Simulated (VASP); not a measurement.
Wanted: the native input for a VASP 6.6.1 run.

| Quantity | Value |
| --- | --- |
| Task | single point |
| Functional | r2SCAN |
| Potentials or basis | VASP PAW PBE potentials, release 64 (Si, O) |
| Cutoff | 660 eV |
| k mesh | 4 × 4 × 4 |
| Occupations | gaussian, width 0.025 eV |
| Spin | no spin polarisation |
| Dipole correction | no |
| Further INCAR settings | ALGO = Normal; EDIFF = 1e-06; NBANDS = 34 |

Crystal: SiO2.

```
Si O
1.0
     4.93267    0.00000    0.00000
    -2.46633    4.27181    0.00000
     0.00000    0.00000    5.43385
Si O
3 6
Direct
  0.46770 0.00000 0.66670
  0.00000 0.46770 0.33337
  0.53230 0.53230 0.00003
  0.41320 0.27080 0.78360
  0.72920 0.14240 0.45027
  0.85760 0.58680 0.11693
  0.27080 0.41320 0.21640
  0.14240 0.72920 0.54973
  0.58680 0.85760 0.88307
```

One way to write it, as run:

POSCAR

```
SiO2
1.0
    4.9326657900      0.0000000000      0.0000000000
   -2.4663328900      4.2718105900      0.0000000000
    0.0000000000      0.0000000000      5.4338484300
Si O
3 6
Direct
    0.4677000000      0.0000000000      0.6667000000
    0.0000000000      0.4677000000      0.3333700000
    0.5323000000      0.5323000000      0.0000300000
    0.4132000000      0.2708000000      0.7836000000
    0.7292000000      0.1424000000      0.4502700000
    0.8576000000      0.5868000000      0.1169300000
    0.2708000000      0.4132000000      0.2164000000
    0.1424000000      0.7292000000      0.5497300000
    0.5868000000      0.8576000000      0.8830700000
```

INCAR.step1

```
ALGO     = Normal         # electronic algorithm
EDIFF    = 1E-5           # SCF threshold, eV
ENCUT    = 660            # plane-wave cutoff, eV
GGA      = PE             # functional
GGA_COMPAT= False        
ISMEAR   = 0              # smearing method
LASPH    = True           # aspherical terms in the spheres
LCHARG   = False          # write CHGCAR
LREAL    = False          # projectors in reciprocal space
LWAVE    = True           # write WAVECAR
NBANDS   = 34             # bands
NELM     = 120            # most SCF steps
PREC     = Accurate       # precision mode
SIGMA    = 0.025          # smearing width, eV
```

INCAR.step2

```
ALGO     = Normal         # electronic algorithm
EDIFF    = 1E-6           # SCF threshold, eV
ENCUT    = 660            # plane-wave cutoff, eV
GGA_COMPAT= False        
ISIF     = 2              # what is computed and relaxed
ISMEAR   = 0              # smearing method
ISTART   = 1            
LASPH    = True           # aspherical terms in the spheres
LCHARG   = False          # write CHGCAR
LMIXTAU  = True         
LREAL    = False          # projectors in reciprocal space
LWAVE    = False          # write WAVECAR
METAGGA  = R2SCAN         # meta-GGA
NBANDS   = 34             # bands
NELM     = 120            # most SCF steps
PREC     = Accurate       # precision mode
SIGMA    = 0.025          # smearing width, eV
```

KPOINTS

```
k-points
0
Gamma
  4 4 4
```

Potentials or basis: VASP PAW PBE potentials, release 64 (Si, O).

Launch:

```sh
$ cat potpaw_PBE.64/Si/POTCAR potpaw_PBE.64/O/POTCAR > POTCAR
$ cp INCAR.step1 INCAR
$ mpirun -np 1 vasp_std > vasp.out
$ cp INCAR.step2 INCAR
$ mpirun -np 1 vasp_std > vasp.out
```

Results of the run:

```json
{
  "Pressure": "-2.4 GPa",
  "Largest force": "0.137 eV/Å",
  "Band gap on the k mesh": "6.55 eV (least direct gap 6.82 eV)"
}
```

Caveat: the PAW data sets were made with another functional, which shifts forces and pressure a little.

Run time: 10 min on 1 thread of Oxide Virtual Turin-like Processor, with other jobs on the host, peak memory 0.35 GiB.
